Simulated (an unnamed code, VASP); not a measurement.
## One calculation of BaTe, two programs

INCAR

```
SYSTEM = BaTe
PREC = Accurate
ENCUT = 520
EDIFF = 1E-6
ISMEAR = 0
SIGMA = 0.01
LREAL = .False.
LASPH = .True.
NELM = 60
ALGO = Normal
ISIF = 2
LWAVE = .False.
LCHARG = .False.
GGA = PE
NBANDS = 24
```

File KPOINTS:

```
Automatic mesh
0
Gamma
  6 6 4
  0 0 0
```

File POSCAR:

```
BaTe
1.0
    6.0910008814      0.0000000000      0.0000000000
   -3.0455004407      5.2749614978      0.0000000000
    0.0000000000      0.0000000000      7.1394997147
Ba Te
2 2
Direct
    0.3333333333      0.6666666667      0.2500000000
    0.6666666667      0.3333333333      0.7500000000
    0.6666666667      0.3333333333      0.2500000000
    0.3333333333      0.6666666667      0.7500000000
```

Input for the unnamed code:

```yaml
crystal:
  lattice:
    - [6.0910008814, 0.0, 0.0]
    - [-3.0455004407, 5.2749614978, 0.0]
    - [0.0, 0.0, 7.1394997147]
  atoms:
    - { symbol: Ba, position: [0.3333333333, 0.6666666667, 0.25] }
    - { symbol: Ba, position: [0.6666666667, 0.3333333333, 0.75] }
    - { symbol: Te, position: [0.6666666667, 0.3333333333, 0.25] }
    - { symbol: Te, position: [0.3333333333, 0.6666666667, 0.75] }
kpoints:
  mp_grid: { grid: [6, 6, 4] }
hamiltonian:
  xc: pbe
scf:
  occupations: { method: fixed }
  n_extra_bands: 5
output:
  forces: true
  stress: true
  eigenvalues: true
```

Alike in both runs: task single point; functional PBE; k mesh 6 × 6 × 4; no spin polarisation.

|  | VASP | unnamed code |
| --- | --- | --- |
| version | VASP 6.6.1 | unnamed code |
| potentials or method | VASP PAW PBE potentials, release 64 (Ba_sv, Te) | plane waves, PAW |
| plane-wave cutoff (eV) | 520 | 420 |
| occupations | gaussian, width 0.01 eV | fixed |
| valence electrons in the cell | 32 | 52 |

The unnamed code gave:

```
gap on the k mesh at the Fermi level (eV)                     : 2.04
pressure (GPa)                                                : -1.1
traceless stress, the component that is largest in VASP (GPa) : -0.16
```

Task: What did VASP give for the same quantities?

Result: gap on the k mesh at the Fermi level (eV): 1.98; pressure (GPa): -0.9; traceless stress, the component that is largest in VASP (GPa): -0.12.

VASP's potentials hold 32 valence electrons a cell and the unnamed code's 52, so a difference there can come from the potentials and not from the codes.

Neither program's run includes spin-orbit coupling.

Time and hardware:

|  | unnamed code | VASP |
| --- | --- | --- |
| wall time | 4.5 s | not given |
| run on | 2 threads | 1 core |
| processor | Arm Neoverse V1 | Intel Xeon Platinum 8259CL (Skylake/Cascade Lake) |
| launch command | `dft run input.yaml --threads 2 --pin off --max-ram 2764MiB --backend cpu --events-out ev --progress --plain --runs-dir out` | `mpirun -np 1 vasp_std > vasp.out` |

Each time is that of a single run on a host shared with other jobs, which can slow it. A time includes anything else that the run computed. The unnamed code was a development build. These times show the scale of the cost.
